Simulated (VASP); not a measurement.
Write the native input for VASP 6.6.1 that does the following.

- Task: single point
- Functional: PBEsol
- Potentials or basis: VASP PAW PBE potentials, release 64 (Bi_d)
- Cutoff: 520 eV
- k mesh: 16 × 16 × 16
- Occupations: gaussian, width 0.1 eV
- Spin: no spin polarisation
- Dipole correction: no
- Further INCAR settings: ALGO = Fast; EDIFF = 1e-06; NBANDS = 14

The structure of Bi lies in POSCAR:

```
Bi
1.0
   -4.1241376638      4.1241376638      1.4072171955
    4.1241376638     -4.1241376638      1.4072171955
    4.1241376638      4.1241376638     -1.4072171955
Bi
1
Direct
    0.0000000000      0.0000000000      0.0000000000
```

This cell differs from its parent crystal: strained.

One way to write it, as run:

INCAR

```
SYSTEM = Bi
PREC     = Accurate       ! precision mode
ENCUT    = 520            ! plane-wave cutoff, eV
EDIFF    = 1E-6           ! SCF threshold, eV
ISMEAR   = 0              ! smearing method
SIGMA    = 0.1            ! smearing width, eV
LREAL    = .False.        ! projectors in reciprocal space
LASPH    = .True.         ! aspherical terms in the spheres
NELM     = 80             ! most SCF steps
ALGO     = Fast           ! electronic algorithm
ISIF     = 2              ! what is computed and relaxed
LWAVE    = .False.        ! write WAVECAR
LCHARG   = .False.        ! write CHGCAR
GGA      = PS             ! functional
NBANDS   = 14             ! bands
```

KPOINTS

```
Automatic mesh
0
Gamma
  16 16 16
  0 0 0
```

Potentials or basis: VASP PAW PBE potentials, release 64 (Bi_d).

Run with:

```bash
$ cat potpaw_PBE.64/Bi_d/POTCAR > POTCAR
$ mpirun -np 1 vasp_std > vasp.out
```

Results of the run:

```yaml
Pressure: 0.3 GPa
Band_gap_on_the_k_mesh: zero (an odd number of electrons rules out a gap without spin polarisation)
```

Caveat: the cell differs from its parent crystal (strained); the PAW data sets were made with another functional, which shifts forces and pressure a little; spin-orbit coupling is left out, which moves the levels of the heavy elements.

It took 13 min on 1 thread of Intel(R) Xeon(R) Platinum 8259CL CPU @ 2.50GHz (Skylake/Cascade Lake), on a shared host, peak memory 0.62 GiB.
